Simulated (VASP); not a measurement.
# MnS: single point with PBEsol+U

Crystal: MnS.

```
CELL_PARAMETERS angstrom
3.00955 0.05391 -0.00232
0.05391 3.05967 0.00297
-0.00232 0.00297 3.03399
ATOMIC_POSITIONS crystal
Mn 0.49197 0.45499 0.49450
S 0.99019 0.02760 0.00652
```

```json
{"Program": "VASP 6.6.1", "Task": "single point", "Functional": "PBEsol", "Potentials or basis": "VASP PAW PBE potentials, release 64 (Mn_sv, S)", "Cutoff": "680 eV", "k mesh": "7 × 6 × 7", "Occupations": "methfessel-paxton, width 0.1 eV", "Spin": "collinear spin, ferromagnetic start", "Starting moments": "[5.2, 0.0] μB", "Hubbard terms": "Mn d U = 2.9 eV, J = 0.9 eV"}
```

- Pressure: 7.7 GPa
- Largest force: 0.325 eV/Å
- Net moment: 3.97 μB per cell
- Site moments: Mn +3.76; S -0.06 μB
- Valence electrons inside the program's atomic spheres: Mn 12.89; S 3.69

Forces in eV/Å, atoms in the order of the input:
```
Mn  -0.131  0.290  0.064
S    0.131 -0.290 -0.064
```

Stress tensor (GPa, compression positive):
```
 8.69 -0.02 -0.13
-0.02  6.71  0.64
-0.13  0.64  7.69
```

Levels at points of the mesh, in eV from the Fermi level:
Spin up:
```
           k point  band 11  band 12  band 13  band 14  band 15  band 16
(0.00, 0.00, 0.00)    -1.76    -1.73    -1.52     2.16     6.31     6.69
(0.00, 0.50, 0.00)    -2.27     0.83     0.89     5.07     6.37     8.00
```
Spin down:
```csv
k point,band 6,band 7,band 8,band 9,band 10,band 11,band 12,band 13
"(0.00, 0.00, 0.00)",-2.51,-1.97,-1.78,-1.05,-0.29,2.06,2.29,2.32
"(0.00, 0.50, 0.00)",-8.32,-2.21,-2.07,-0.13,2.31,2.54,3.78,3.82
```

Eigenvalues of the final occupation matrices:
```tsv
site	spin	trace	eigenvalues
site 1 d	1	4.25	0.83 0.85 0.86 0.86 0.86
site 1 d	2	0.51	0.06 0.07 0.08 0.14 0.16
```

Wall time 8.6 min on 1 thread of AMD EPYC 7571, on a shared host, peak memory 0.28 GiB.

Caveat: the cell stands under pressure; the PAW data sets were made with another functional, which shifts forces and pressure a little; a cell with one magnetic atom can't hold antiferromagnetic order, which such compounds often take. The state reached can hang on the start; a lower one may exist.
